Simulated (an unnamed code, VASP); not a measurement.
Two plane-wave programs on NbAs

INCAR

```
SYSTEM = NbAs
PREC = Accurate ; ENCUT = 500
EDIFF = 1E-6 ; ISMEAR = 0
SIGMA = 0.1 ; LREAL = .FALSE.
LASPH = .TRUE. ; NELM = 120
ALGO = Normal ; ISIF = 2
LWAVE = .FALSE. ; LCHARG = .TRUE.
GGA = PE ; LELF = .TRUE.
LVHAR = .TRUE. ; NBANDS = 26
GGA_COMPAT = .FALSE.
```

File KPOINTS:

```
Automatic mesh
0
G
  6 6 8
  0 0 0
```

Contents of POSCAR:

```
NbAs
1.0
   -1.7436230166      1.6507828113      5.9427283455
    1.7756799357     -1.8290808767      5.9300733784
    1.6934614828      1.8200596373     -5.9384523483
Nb As
2 2
Direct
   -0.0079306709      0.0295545637      0.0212866993
    0.7362969678      0.2570943600      0.4933701061
    0.3907257807      0.4212122179     -0.0305173919
    0.1542470904      0.6755570679      0.4995666404
```

Input for the unnamed code:

```yaml
crystal:
  lattice:
    - [-1.7436230166, 1.6507828113, 5.9427283455]
    - [1.7756799357, -1.8290808767, 5.9300733784]
    - [1.6934614828, 1.8200596373, -5.9384523483]
  atoms:
    - { symbol: Nb, position: [-0.0079306709, 0.0295545637, 0.0212866993] }
    - { symbol: Nb, position: [0.7362969678, 0.25709436, 0.4933701061] }
    - { symbol: As, position: [0.3907257807, 0.4212122179, -0.0305173919] }
    - { symbol: As, position: [0.1542470904, 0.6755570679, 0.4995666404] }
basis:
  ecutwfc: 420
kpoints:
  mp_grid: { grid: [6, 6, 8] }
hamiltonian:
  xc: pbe
  pseudopotentials: { kind: paw }
scf:
  occupations: { method: gaussian, width: 0.1 }
output:
  forces: true
  stress: true
  eigenvalues: true
```

Alike in both runs: task single point; functional PBE; k mesh 6 × 6 × 8; occupations gaussian, width 0.1 eV; no spin polarisation.

|  | VASP | unnamed code |
| --- | --- | --- |
| version | VASP 6.6.1 | unnamed code |
| potentials or method | VASP PAW PBE potentials, release 64 (Nb_sv, As) | scalar-relativistic, plane waves, PAW |
| plane-wave cutoff (eV) | 500 | 420 |
| valence electrons in the cell | 36 | 56 |

```csv
,VASP,unnamed code,unnamed code less VASP
gap on the k mesh at the Fermi level (eV),0.10,0.10,0.000
least direct gap on the mesh (eV),0.19,0.19,+0.003
pressure (GPa),-0.3,-0.3,0.00
"traceless stress, the component that is largest in VASP (GPa)",3.50,3.50,-0.008
rms of the force components (eV/Å),0.641,0.639,-0.0018
```

Atom by atom the forces differ by 0.002 eV/Å (rms over components). VASP's potentials hold 36 valence electrons a cell and the unnamed code's 56, so a difference there can come from the potentials and not from the codes.

How long it took:

- unnamed code: 2.1 s of wall time on 8 threads of an Intel Xeon 6975P-C (Granite Rapids), started by `dft run input.yaml --threads 8 --pin off --max-ram 20480MiB --backend cpu --events-out ev --progress --plain --runs-dir out`.

Each run was timed once on a shared host, so it is rough. A run may also have computed things that aren't shown. The unnamed code was a development build.
